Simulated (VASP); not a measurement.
Write the native input for VASP 6.6.1 that does the following.

- Task: single point
- Functional: PBE
- Potentials or basis: VASP PAW PBE potentials, release 64 (B, N)
- Cutoff: 600 eV
- k mesh: 12 × 12 × 4
- Occupations: gaussian, width 0.02 eV
- Spin: no spin polarisation
- Dipole correction: no
- Further INCAR settings: ALGO = Normal; EDIFF = 1e-06; NBANDS = 16

The structure of BN lies in POSCAR:

```
BN
1.0
    2.5114996705      0.0000000000      0.0000000000
   -1.2557498353      2.1750225163      0.0000000000
    0.0000000000      0.0000000000      8.4651619850
B N
2 2
Direct
    0.3333333333      0.6666666667      0.0000000000
    0.6666666667      0.3333333333      0.5000000000
    0.3333333333      0.6666666667      0.5000000000
    0.6666666667      0.3333333333      1.0000000000
```

One way to write it, as run:

INCAR

```
SYSTEM = BN
PREC = Accurate
ENCUT = 600
EDIFF = 1E-6
ISMEAR = 0
SIGMA = 0.02
LREAL = .False.
LASPH = .True.
NELM = 120
ALGO = Normal
ISIF = 2
LWAVE = .False.
LCHARG = .False.
GGA = PE
NBANDS = 16
GGA_COMPAT = .False.
```

KPOINTS

```
Automatic mesh
0
Gamma
  12 12 4
  0 0 0
```

Potentials or basis: VASP PAW PBE potentials, release 64 (B, N).

Launch:

```bash
$ cat potpaw_PBE.64/B/POTCAR potpaw_PBE.64/N/POTCAR > POTCAR
$ mpirun -np 1 vasp_std > vasp.out
```

It gave:

The pressure is 0.1 GPa and the band gap on the k mesh is 4.37 eV (least direct gap 4.66 eV).

Caveat: this functional lacks dispersion, which binds layers or chains, so the pressure and a relaxed spacing across them are unreliable.

Wall time 36 s on 1 thread of Intel(R) Xeon(R) Processor (Emerald Rapids) (shared host), peak memory 0.19 GiB.
